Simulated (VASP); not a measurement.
Input of a VASP 6.6.1 run:

Contents of INCAR:

```
  ALGO = Normal
  EDIFF = 1E-6
  ENCUT = 600
  GGA_COMPAT = False
  ISIF = 2
  ISMEAR = 0
  LASPH = True
  LCHARG = True
  LELF = True
  LREAL = False
  LVHAR = True
  LWAVE = False
  NBANDS = 24
  NELM = 120
  PREC = Accurate
  SIGMA = 0.1
```

The input KPOINTS:

```
k-points
0
Gamma
  6 6 4
```

File POSCAR:

```
SrO
1.0
    3.5812699234      0.0000000000      0.0000000000
    0.0000000000      3.5812699234      0.0000000000
    0.0000000000      0.0000000000      5.0646804788
Sr O
2 2
Direct
    0.0000000000      0.0000000000      0.0000000000
    0.5000000000      0.5000000000      0.5000000000
    0.5000000000      0.5000000000      0.0000000000
    0.0000000000      1.0000000000      0.5000000000
```

Potentials or basis: VASP PAW LDA potentials, release 64 (Sr_sv, O).

Launch:

```sh
$ cat potpaw_LDA.64/Sr_sv/POTCAR potpaw_LDA.64/O/POTCAR > POTCAR
$ mpirun -np 1 vasp_std > vasp.out
```

(1) Estimate the band gap on the k mesh.

(2) Estimate the pressure.

Answers

(1) 3.06 eV.

(2) 0.7 GPa.

The LDA single point behind this (4 atoms in its input) took 37 s on one MPI rank of Intel Xeon (Emerald Rapids). The host was shared, so the time is rough.
